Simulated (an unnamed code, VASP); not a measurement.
Given: the input of a run of the unnamed code on MgSe.

input.yaml

```yaml
crystal:
  lattice:
    - [3.4248384974, 0.0, 0.0]
    - [0.0, 3.4248384974, 0.0]
    - [0.0, 0.0, 3.4248384974]
  atoms:
    - { symbol: Mg, position: [0.0, 0.0, 0.0] }
    - { symbol: Se, position: [0.5, 0.5, 0.5] }
hamiltonian:
  xc: pbe
  pseudopotentials: { kind: paw, paw: { folder: soft_1 } }
kpoints:
  mp_grid: { grid: [8, 8, 8] }
scf:
  occupations: { method: fermi_dirac, width: 0.05 }
output:
  forces: true
  stress: true
  eigenvalues: true
```

Potentials or basis: unnamed-code PAW soft_1.

Command:

```bash
$ dft run input.yaml --threads 1 --pin off --max-ram 3584MiB --backend cpu --events-out ev --progress --plain --runs-dir out
```

Q: Translate it to VASP 6.6.1. Potentials there: VASP PAW PBE potentials, release 64 (Mg, Se).

A: As run (the cutoff follows the program's own potentials):

Contents of INCAR:

```
PREC = Accurate
ENCUT = 600
EDIFF = 1E-6
ISMEAR = -1
SIGMA = 0.05
LREAL = False
LASPH = True
NELM = 120
ALGO = Normal
ISIF = 2
LWAVE = False
LCHARG = False
GGA = PE
NBANDS = 11
GGA_COMPAT = False
```

KPOINTS

```
regular mesh
0
Gamma
  8 8 8
```

POSCAR

```
MgSe
1.0
    3.4248384974      0.0000000000      0.0000000000
    0.0000000000      3.4248384974      0.0000000000
    0.0000000000      0.0000000000      3.4248384974
Mg Se
1 1
Direct
    0.0000000000      0.0000000000      0.0000000000
    0.5000000000      0.5000000000      0.5000000000
```

Potentials or basis: VASP PAW PBE potentials, release 64 (Mg, Se).

Command:

```sh
$ cat potpaw_PBE.64/Mg/POTCAR potpaw_PBE.64/Se/POTCAR > POTCAR
$ mpirun -np 1 vasp_std > vasp.out
```

Both were run:

|  | VASP | unnamed code | unnamed code less VASP |
| --- | --- | --- | --- |
| gap on the k mesh at the Fermi level (eV) | none | none | - |
| pressure (GPa) | 1.0 | 1.2 | +0.14 |

A gap of «none» marks a metal or a gap that the smearing closes. The functional is the same, so the differences come from potentials, cutoffs and numerics. VASP's potentials hold 8 valence electrons a cell and the unnamed code's 26, so a difference there can come from the potentials and not from the codes.

Run times:

- unnamed code: 0.98 s of wall time on 1 thread of an Intel Xeon at 2.3 GHz, started by `dft run input.yaml --threads 1 --pin off --max-ram 3584MiB --backend cpu --events-out ev --progress --plain --runs-dir out`.

Each time is that of a single run on a shared host, so it is rough. A run may also have computed things that aren't shown. The unnamed code was a development build.
